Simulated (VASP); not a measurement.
## Sn: single point with PBEsol

Sn:

```xyz
6
Lattice="2.8378 -2.8378 0.0000 0.0000 2.8378 -2.8378 7.9231 7.9231 7.9231" Properties=species:S:1:pos:R:3 pbc="T T T"
Sn    2.9966    0.1588   -2.6790
Sn    4.6598    1.8220   -1.0158
Sn    3.7458    3.7458    0.9080
Sn    5.4090    5.4090    2.5712
Sn    7.3328    4.4950    4.4950
Sn    8.9960    6.1582    6.1582
```

```json
{"Program": "VASP 6.6.1", "Task": "single point", "Functional": "PBEsol", "Potentials or basis": "VASP PAW PBE potentials, release 64 (Sn_d)", "Cutoff": "400 eV", "k mesh": "6 × 6 × 3", "Occupations": "fermi-dirac, width 0.05 eV", "Spin": "no spin polarisation", "Dipole correction": "no", "Further INCAR settings": "ALGO = Normal; EDIFF = 1e-06; NBANDS = 51"}
```

* Pressure: 1.3 GPa
* Largest force: 0.021 eV/Å
* Band gap on the k mesh: zero (band 42 reaches 8.17 eV, above the bottom of band 43 at 5.43 eV)

Forces on the atoms (eV/Å):
```
Sn  -0.012 -0.012 -0.012
Sn   0.012  0.012  0.012
Sn  -0.012 -0.012 -0.012
Sn   0.012  0.012  0.012
Sn  -0.012 -0.012 -0.012
Sn   0.012  0.012  0.012
```

Stress tensor (GPa, compression positive):
```
 1.27 -0.67 -0.67
-0.67  1.27 -0.67
-0.67 -0.67  1.27
```

Levels at points of the mesh, in eV from the Fermi level:
```csv
k point,band 40,band 41,band 42,band 43,band 44,band 45
"(0.00, 0.00, 0.00)",1.25,1.25,2.11,2.11,2.77,2.77
"(0.50, 0.00, 0.00)",-0.91,-0.85,-0.20,-0.20,0.22,0.22
```

Run time: 2.3 min on 1 thread of Intel(R) Xeon(R) Platinum 8259CL CPU @ 2.50GHz (Skylake/Cascade Lake), with other jobs on the host, peak memory 0.27 GiB.

Caveat: the PAW data sets were made with another functional, which shifts forces and pressure a little; spin-orbit coupling is left out, which moves the levels of the heavy elements.
